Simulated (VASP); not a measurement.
# MnSn3 (Pm-3m) in VASP: notebook, part 2 of 2

VASP 6.6.1. Earlier steps stand in the parts before.

## 4. Single point, PBEsol, collinear spin, ferromagnetic start

This run uses another cell than the first one, of 19.55 Å³/atom.

Contents of INCAR:

```
SYSTEM = MnSn3
PREC = Accurate ; ENCUT = 520
EDIFF = 1E-7 ; ISMEAR = 0
SIGMA = 0.1 ; LREAL = .FALSE.
LASPH = .TRUE. ; NELM = 150
ALGO = Fast ; ISIF = 2
LWAVE = .FALSE. ; LCHARG = .FALSE.
ISPIN = 2 ; MAGMOM = 0 0 0 4
LORBIT = 11 ; LMAXMIX = 4
GGA = PS ; NBANDS = 40
```

Contents of KPOINTS:

```
Automatic mesh
0
G
  4 4 4
  0 0 0
```

Contents of POSCAR:

```
MnSn3
1.0
    4.2763074099      0.0000000000      0.0000000000
    0.0000000000      4.2763074099      0.0000000000
    0.0000000000      0.0000000000      4.2763074099
Sn Mn
3 1
Direct
    0.0000000000      0.5000000000      0.5000000000
    0.5000000000      0.0000000000      0.5000000000
    0.5000000000      0.5000000000      0.0000000000
    0.0000000000      0.0000000000      0.0000000000
```

Run with:

```console
> cat potpaw_PBE.64/Sn_d/POTCAR potpaw_PBE.64/Mn_pv/POTCAR > POTCAR
> mpirun -np 1 vasp_std > vasp.out
```

It took 35 s on 1 thread of Intel Xeon 6975P-C (Granite Rapids), shared host; peak memory 0.22 GiB.

It converged, with:

* Free energy: -20.8738 eV
* Pressure: 12.9 GPa
* Net moment: 3.68 μB per cell
* Site moments: Sn -0.02; Mn +3.57 μB
* Valence electrons inside the program's atomic spheres: Sn 12.42; Mn 11.51

Levels at points of the mesh, in eV from the Fermi level:
Spin up:
| k point | band 26 | band 27 | band 28 | band 29 | band 30 | band 31 | band 32 | band 33 |
| --- | --- | --- | --- | --- | --- | --- | --- | --- |
| (0.00, 0.00, 0.00) | -2.69 | -2.69 | -1.50 | -1.50 | -0.25 | 3.03 | 3.03 | 3.03 |
| (0.50, 0.00, 0.00) | -2.63 | -0.85 | -0.85 | -0.80 | -0.80 | 0.17 | 0.33 | 1.59 |
| (0.50, 0.50, 0.00) | -2.49 | -2.41 | -0.04 | 0.19 | 1.06 | 1.06 | 1.63 | 1.63 |
| (0.50, 0.50, 0.50) | -2.49 | -2.49 | -1.90 | -1.90 | -1.90 | -1.72 | 8.02 | 8.02 |
Spin down:
```
           k point  band 22  band 23  band 24  band 25  band 26  band 27  band 28  band 29
(0.00, 0.00, 0.00)    -4.13    -4.13    -4.13     0.31     0.31     0.31     0.42     1.20
(0.50, 0.00, 0.00)    -3.03    -3.03    -1.98    -0.71    -0.71    -0.09     0.34     0.50
(0.50, 0.50, 0.00)    -6.08    -1.51    -1.51    -0.54     0.00     0.38     0.56     1.14
(0.50, 0.50, 0.50)    -6.50    -5.13    -5.13    -5.13    -0.81     0.73     0.73     1.25
```

Caveat: the k points lie up to 0.37 Å⁻¹ apart; the PAW data sets were made with another functional, which shifts forces and pressure a little; spin-orbit coupling is left out, which moves the levels of the heavy elements.

## 5. Single point, PBEsol

This run uses another cell than the first one, of 20.71 Å³/atom.

Contents of INCAR:

```
PREC     = Accurate       # precision mode
ENCUT    = 520            # plane-wave cutoff, eV
EDIFF    = 1E-6           # SCF threshold, eV
ISMEAR   = 0              # smearing method
SIGMA    = 0.1            # smearing width, eV
LREAL    = False          # projectors in reciprocal space
LASPH    = True           # aspherical terms in the spheres
NELM     = 80             # most SCF steps
ALGO     = Fast           # electronic algorithm
ISIF     = 2              # what is computed and relaxed
LWAVE    = False          # write WAVECAR
LCHARG   = False          # write CHGCAR
GGA      = PS             # functional
NBANDS   = 36             # bands
```

Contents of KPOINTS:

```
regular mesh
0
Gamma
  10 10 10
```

Contents of POSCAR:

```
MnSn3
1.0
    4.3590044168      0.0000000000      0.0000000000
    0.0000000000      4.3590044168      0.0000000000
    0.0000000000      0.0000000000      4.3590044168
Sn Mn
3 1
Direct
    0.0000000000      0.5000000000      0.5000000000
    0.5000000000      0.0000000000      0.5000000000
    0.5000000000      0.5000000000      0.0000000000
    0.0000000000      0.0000000000      0.0000000000
```

Potentials or basis: VASP PAW PBE potentials, release 64 (Sn_d, Mn_pv).

Run with:

```console
> cat potpaw_PBE.64/Sn_d/POTCAR potpaw_PBE.64/Mn_pv/POTCAR > POTCAR
> mpirun -np 1 vasp_std > vasp.out
```

OUTCAR:

```text
PREC = Accurate
   ENCUT = 520
   EDIFF = 1E-6
   ISMEAR = 0
   LREAL = False
   LASPH = True
   NELM = 80
   ISIF = 2
   GGA = PS

 ion  position               nearest neighbor table
   1  0.000  0.500  0.500-   2 3.08   3 3.08   4 3.08   3 3.08   4 3.08   2 3.08   4 3.08   4 3.08
                             2 3.08   3 3.08   3 3.08   2 3.08
   2  0.500  0.000  0.500-   1 3.08   3 3.08   4 3.08   3 3.08   4 3.08   1 3.08   3 3.08   3 3.08
                             1 3.08   4 3.08   4 3.08   1 3.08
   3  0.500  0.500  0.000-   1 3.08   2 3.08   4 3.08   1 3.08   2 3.08   2 3.08   4 3.08   2 3.08
[... 1142 lines left out ...]
  -------------------------------------------------------------------------------------
  Total       -0.0236072     -0.0236072     -0.0236072      0.0000000      0.0000000     -0.0000000
  in kB       -0.4566596     -0.4566596     -0.4566596      0.0000000      0.0000000     -0.0000000
  external PRESSURE =      -0.4566596 kB  Pullay stress =       0.0000000 kB

 VOLUME and BASIS-vectors are now :
 -----------------------------------------------------------------------------
  energy-cutoff  :      520.00
  volume of cell :       82.83
      direct lattice vectors                 reciprocal lattice vectors
     4.359004417  0.000000000  0.000000000     0.229410183  0.000000000  0.000000000
     0.000000000  4.359004417  0.000000000     0.000000000  0.229410183  0.000000000
     0.000000000  0.000000000  4.359004417     0.000000000  0.000000000  0.229410183

 POSITION                                       TOTAL-FORCE (eV/Angst)
 -----------------------------------------------------------------------------------
      0.00000      2.17950      2.17950         0.000000      0.000000      0.000000
      2.17950      0.00000      2.17950         0.000000      0.000000      0.000000
      2.17950      2.17950      0.00000         0.000000      0.000000      0.000000
      0.00000      0.00000      0.00000         0.000000      0.000000      0.000000
 -----------------------------------------------------------------------------------
    total drift:                                0.000000     -0.000000     -0.000000

  FREE ENERGIE OF THE ION-ELECTRON SYSTEM (eV)
  ---------------------------------------------------
  free  energy   TOTEN  =       -19.7931543968 eV

  energy  without entropy=      -19.7562165657  energy(sigma->0) =      -19.77468548
```

stdout:

```text
POSCAR found type information on POSCAR SnMn
 POSCAR found :  2 types and       4 ions
 scaLAPACK will be used
 -----------------------------------------------------------------------------
|                                                                             |
|                                                                             |
|     You enforced a specific xc type in the INCAR file but a different       |
|     I HOPE YOU KNOW WHAT YOU ARE DOING!                                     |
|                                                                             |
 -----------------------------------------------------------------------------

 LDA part: xc-table for (Slater+PW92), standard interpolation
 POSCAR, INCAR and KPOINTS ok, starting setup
 FFT: planning ... GRIDC
 FFT: planning ... GRID_SOFT
 FFT: planning ... GRID
 WAVECAR not read
 entering main loop
WARNING in EDDRMM: call to ZHEGV failed, returncode =   8  4     35
```

It took 66 s on 1 thread of Intel Xeon 6975P-C (Granite Rapids), shared host; peak memory 0.27 GiB.

What came out:

```yaml
Free_energy: -19.7932 eV
Pressure: 0.0 GPa
Band_gap_on_the_k_mesh: zero (an odd number of electrons rules out a gap without spin polarisation)
```

Levels at points of the mesh, in eV from the Fermi level:
| k point | band 23 | band 24 | band 25 | band 26 | band 27 | band 28 | band 29 | band 30 | band 31 | band 32 |
| --- | --- | --- | --- | --- | --- | --- | --- | --- | --- | --- |
| (0.00, 0.00, 0.00) | -3.67 | -3.67 | -0.40 | -0.40 | -0.40 | 0.37 | 0.37 | 0.44 | 3.15 | 3.15 |
| (0.50, 0.00, 0.00) | -2.78 | -1.88 | -0.46 | -0.38 | -0.37 | -0.37 | 0.67 | 0.68 | 0.68 | 0.85 |
| (0.50, 0.50, 0.00) | -1.58 | -1.58 | -0.71 | -0.23 | -0.18 | 0.12 | 0.80 | 1.30 | 1.30 | 2.51 |
| (0.50, 0.50, 0.50) | -4.49 | -4.49 | -4.49 | -0.68 | -0.07 | -0.07 | 0.31 | 0.31 | 0.31 | 7.72 |

Caveat: the PAW data sets were made with another functional, which shifts forces and pressure a little; spin-orbit coupling is left out, which moves the levels of the heavy elements; the run has no spin polarisation. Spin polarisation is off, so any magnetic state and its effect on volume and gap are missing.

## 6. The runs side by side

| task | spin | cell | k mesh | cutoff (eV) | gap on the mesh (eV) | pressure (GPa) | moment (μB) |
| --- | --- | --- | --- | --- | --- | --- | --- |
| relaxation of cell and atoms | off | relaxed from a = 4.514 Å, 4 atoms | 10 × 10 × 10 | 600 | none | 0.0 | - |
| single point | collinear, ferromagnetic start | a = 4.514 Å, 4 atoms | 10 × 10 × 10 | 520 | none | -0.1 | 4.06 |
| single point | collinear, ferromagnetic start | a = 4.276 Å, 4 atoms | 4 × 4 × 4 | 520 | none | 12.9 | 3.68 |
| single point | off | a = 4.359 Å, 4 atoms | 10 × 10 × 10 | 520 | none | 0.0 | - |

Alike in all rows: level PBEsol; potentials or basis VASP PAW PBE potentials, release 64 (Sn_d, Mn_pv); smearing gaussian 0.1 eV.

Caveats: some runs use coarse meshes; the PAW data sets were made with another functional, which shifts forces and pressure a little; spin-orbit coupling is left out, which moves the levels of the heavy elements.

Total energies depend on the potentials used, so only differences within one code and one set of settings carry meaning.
